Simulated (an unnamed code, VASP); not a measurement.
## CsZn4Mo in VASP and in the unnamed code

```
Cs Zn Mo
1.0
     5.08597    0.00000    0.00000
     0.00000    5.08597    0.00000
     0.00000    0.00000    7.34689
Cs Zn Mo
1 4 1
Direct
  0.00000 0.00000 0.00000
  0.50000 0.50000 0.83225
  0.50000 0.50000 0.16775
  0.50000 0.00000 0.50000
  0.00000 0.50000 0.50000
  0.50000 0.50000 0.50000
```

Change from the starting cell: species swapped into the RbFeF4 type (P4/mmm, No. 123).

Alike in both runs: functional PBE; k mesh 4 × 4 × 4; occupations gaussian, width 0.1 eV; no spin polarisation.

The unnamed code relaxed the structure, and its values are those at the end. VASP's run is a single point on that final structure, the one shown.

|  | VASP | unnamed code |
| --- | --- | --- |
| version | VASP 6.6.1 | unnamed code |
| potentials or method | VASP PAW PBE potentials, release 64 (Cs_sv, Zn, Mo_sv) | scalar-relativistic, plane waves, PAW |
| plane-wave cutoff (eV) | 520 | 420 |
| valence electrons in the cell | 71 | 71 |

The unnamed code gave:

| Item | Value |
| --- | --- |
| gap on the k mesh at the Fermi level (eV) | none |
| pressure (GPa) | -0.1 |
| rms of the force components (eV/Å) | 0.000 |

Q: Which values does VASP return?

A: gap on the k mesh at the Fermi level (eV): none; pressure (GPa): 0.0; rms of the force components (eV/Å): 0.004.

A gap of «none» marks a metal or a gap that the smearing closes.

Neither program's run includes spin-orbit coupling.

Time and hardware:

- unnamed code: 207 s of wall time on 1 thread of an Arm Neoverse N1, started by `dft run input.yaml --threads 1 --pin off --max-ram 2560MiB --backend cpu --events-out ev --progress --plain --runs-dir out`.

Each time is that of a single run on a shared host, so it is rough. The unnamed code's time covers its whole relaxation, of 11 steps. The unnamed code was a development build.
